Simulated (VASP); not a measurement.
SnP5:

```
CELL_PARAMETERS angstrom
4.84237 0.00000 0.00000
-2.42119 4.19362 0.00000
0.00000 0.00000 8.04127
ATOMIC_POSITIONS crystal
Sn 0.00000 0.00000 0.50000
P 0.50000 0.00000 0.00000
P 0.00000 0.50000 0.00000
P 0.50000 0.50000 0.00000
P 0.00000 0.00000 0.14391
P 0.00000 0.00000 0.85609
```

The cell was generated, and may not be a known phase.

- Program: VASP 6.6.1
- Task: relaxation of cell and atoms
- Functional: PBE
- Potentials or basis: VASP PAW PBE potentials, release 64 (Sn_d, P)
- Cutoff: 500 eV
- k mesh: 12 × 12 × 6
- Occupations: gaussian, width 0.1 eV
- Spin: no spin polarisation

At the start: pressure -0.3 GPa; volume 27.22 Å³/atom.

How do energy, volume and symmetry change on relaxing?

Over 8 steps the energy falls by 6.0 meV/atom and the volume is 27.01 Å³/atom (-0.8 %); space group P6/mmm (No. 191, to 0.1 Å) before and after.

Step by step:
| step | energy change (eV) | largest force (eV/Å) | pressure (GPa) | volume (Å³) |
| --- | --- | --- | --- | --- |
| 1 | 0.0000 | 0.3555 | -0.31 | 163.29 |
| 2 | -0.0331 | 0.0096 | 0.09 | 162.02 |
| 3 | -0.0344 | 0.0842 | 0.19 | 161.73 |
| 4 | -0.0344 | 0.0949 | 0.21 | 161.70 |
| 5 | -0.0356 | 0.0249 | -0.07 | 162.48 |
| 6 | -0.0356 | 0.0276 | -0.06 | 162.45 |
| 7 | -0.0357 | 0.0136 | -0.03 | 162.25 |
| 8 | -0.0358 | 0.0010 | 0.00 | 162.05 |

Final structure:
```
CELL_PARAMETERS angstrom
4.88142 0.00000 0.00000
-2.44071 4.22744 0.00000
0.00000 0.00000 7.85282
ATOMIC_POSITIONS crystal
Sn 0.00000 0.00000 0.50000
P 0.50000 0.00000 0.00000
P 0.00000 0.50000 0.00000
P 0.50000 0.50000 0.00000
P 0.00000 0.00000 0.14215
P 0.00000 0.00000 0.85785
```

Caveat: an odd number of electrons without spin polarisation forces a metal; a magnetic or distorted state may lie lower.

The PBE cell relaxation behind this (6 atoms in its input) took 18 min of wall time on one MPI rank of Intel Xeon Platinum 8259CL (Skylake/Cascade Lake). Command: `mpirun -np 1 vasp_std > vasp.out`. The host was shared with other jobs.
